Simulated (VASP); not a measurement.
Set up this calculation in VASP 6.6.1, as the native input.

| Property | Result |
| --- | --- |
| Task | single point |
| Functional | PBE |
| Potentials or basis | VASP PAW PBE potentials, release 64 (Cd, O) |
| Cutoff | 520 eV |
| k mesh | 32 × 32 × 32 |
| Occupations | fermi-dirac, width 0.0612256 eV |
| Spin | no spin polarisation |
| Dipole correction | no |
| Further INCAR settings | ALGO = Normal; EDIFF = 1e-07; NBANDS = 22 |

The structure of Cd2O (antifluorite type) lies in POSCAR:

```
Cd2O
1.0
    0.0000000000      3.0026797565      3.0026797565
    3.0026797565      0.0000000000      3.0026797565
    3.0026797565      3.0026797565      0.0000000000
Cd O
2 1
Direct
    0.2500000000      0.2500000000      0.2500000000
    0.7500000000      0.7500000000      0.7500000000
    0.0000000000      0.0000000000      0.0000000000
```

These files were run (other wordings do the same):

INCAR

```
PREC     = Accurate       # precision mode
ENCUT    = 520            # plane-wave cutoff, eV
EDIFF    = 1E-7           # SCF threshold, eV
ISMEAR   = -1             # smearing method
SIGMA    = 0.06122561905347299 # smearing width, eV
LREAL    = F              # projectors in reciprocal space
LASPH    = T              # aspherical terms in the spheres
NELM     = 60             # most SCF steps
ALGO     = Normal         # electronic algorithm
ISIF     = 2              # what is computed and relaxed
LWAVE    = F              # write WAVECAR
LCHARG   = F              # write CHGCAR
GGA      = PE             # functional
NBANDS   = 22             # bands
```

KPOINTS

```
Automatic mesh
0
Gamma
  32 32 32
```

Potentials or basis: VASP PAW PBE potentials, release 64 (Cd, O).

The run is started by

```bash
$ cat potpaw_PBE.64/Cd/POTCAR potpaw_PBE.64/O/POTCAR > POTCAR
$ mpirun -np 1 vasp_std > vasp.out
```

It gave:

- Pressure: -0.9 GPa
- Band gap on the k mesh: zero (bands 15 and 16 overlap by 0.47 eV)

Caveat: semilocal functionals underestimate gaps, and a narrow one can read as zero.

Wall time 19 min on 1 thread of Oxide Virtual Turin-like Processor (shared host), peak memory 0.89 GiB.
